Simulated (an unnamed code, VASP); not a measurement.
# CsBr in VASP and in the unnamed code

```
Cs Br
1.0
     4.24217    0.00000    0.00000
     0.00000    4.24217    0.00000
     0.00000    0.00000    4.24217
Cs Br
1 1
Direct
  0.00000 0.00000 0.00000
  0.50000 0.50000 0.50000
```

Alike in both runs: functional PBEsol; k mesh 6 × 6 × 6; no spin polarisation.

The unnamed code relaxed the structure, and its values are those at the end. VASP's run is a single point on that final structure, the one shown.

|  | VASP | unnamed code |
| --- | --- | --- |
| version | VASP 6.6.1 | unnamed code |
| potentials or method | VASP PAW PBE potentials, release 64 (Cs_sv, Br), cutoff 500 eV | scalar-relativistic, plane waves, PAW |
| occupations | gaussian, width 0.01 eV | fixed |
| valence electrons in the cell | 16 | 16 |

VASP gave:

| Item | Value |
| --- | --- |
| gap on the k mesh at the Fermi level (eV) | 4.44 |
| least direct gap on the mesh (eV) | 4.44 |
| pressure (GPa) | 0.1 |

**Question.** Which values does the unnamed code return?

**Answer.** gap on the k mesh at the Fermi level (eV): 4.45; least direct gap on the mesh (eV): 4.45; pressure (GPa): 0.0.

VASP's potentials were made for PBE, not for PBEsol.

Spin-orbit coupling is off throughout.

Run times:

- unnamed code: 5.7 s of wall time on 1 thread of an AMD EPYC 7R43 (Zen 3), started by `dft run input.yaml --threads 1 --pin off --max-ram 1228MiB --backend cpu --events-out ev --progress --plain --runs-dir out`.

Each run was timed once on a shared host, so it is rough. The unnamed code's time covers its whole relaxation, of 4 steps. The unnamed code was a development build.
